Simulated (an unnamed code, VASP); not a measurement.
# Two plane-wave programs on CsLa4

```xyz
5
Lattice="-3.7543 3.7543 3.7543 3.7543 -3.7543 3.7543 3.7543 3.7543 -3.7543" Properties=species:S:1:pos:R:3 pbc="T T T"
Cs    0.0000    0.0000    0.0000
La    1.8772    1.8772    1.8772
La    1.8772    1.8772   -1.8772
La    1.8772   -1.8772    1.8772
La   -1.8772    1.8772    1.8772
```

Alike in both runs: functional PBE; k mesh 8 × 8 × 8; occupations gaussian, width 0.1 eV; no spin polarisation.

The unnamed code relaxed the structure, and its values are those at the end. VASP's run is a single point on that final structure, the one shown.

|  | VASP | unnamed code |
| --- | --- | --- |
| version | VASP 6.6.1 | unnamed code |
| potentials or method | VASP PAW PBE potentials, release 64 (Cs_sv, La) | scalar-relativistic, plane waves, PAW |
| plane-wave cutoff (eV) | 520 | 420 |
| valence electrons in the cell | 53 | 53 |

```tsv
	VASP	unnamed code	unnamed code less VASP
gap on the k mesh at the Fermi level (eV)	none	none	-
pressure (GPa)	0.1	0.0	-0.15
```

A gap of «none» marks a metal or a gap that the smearing closes. With one functional, cell and mesh, what is left measures potentials, basis and numerics.

Spin-orbit coupling is off throughout.

Run times:

|  | unnamed code | VASP |
| --- | --- | --- |
| wall time | 28 s | not given |
| run on | 1 thread | 1 core |
| processor | Arm Neoverse V2 | Intel Xeon Platinum 8488C (Sapphire Rapids) |
| launch command | `dft run input.yaml --threads 1 --pin off --max-ram 2560MiB --backend cpu --events-out ev --progress --plain --runs-dir out` | `mpirun -np 1 vasp_std > vasp.out` |

Each run was timed once on a host shared with other jobs, which can slow it. The unnamed code's time covers its whole relaxation, of 2 steps. The unnamed code was a development build. These times show the scale of the cost.
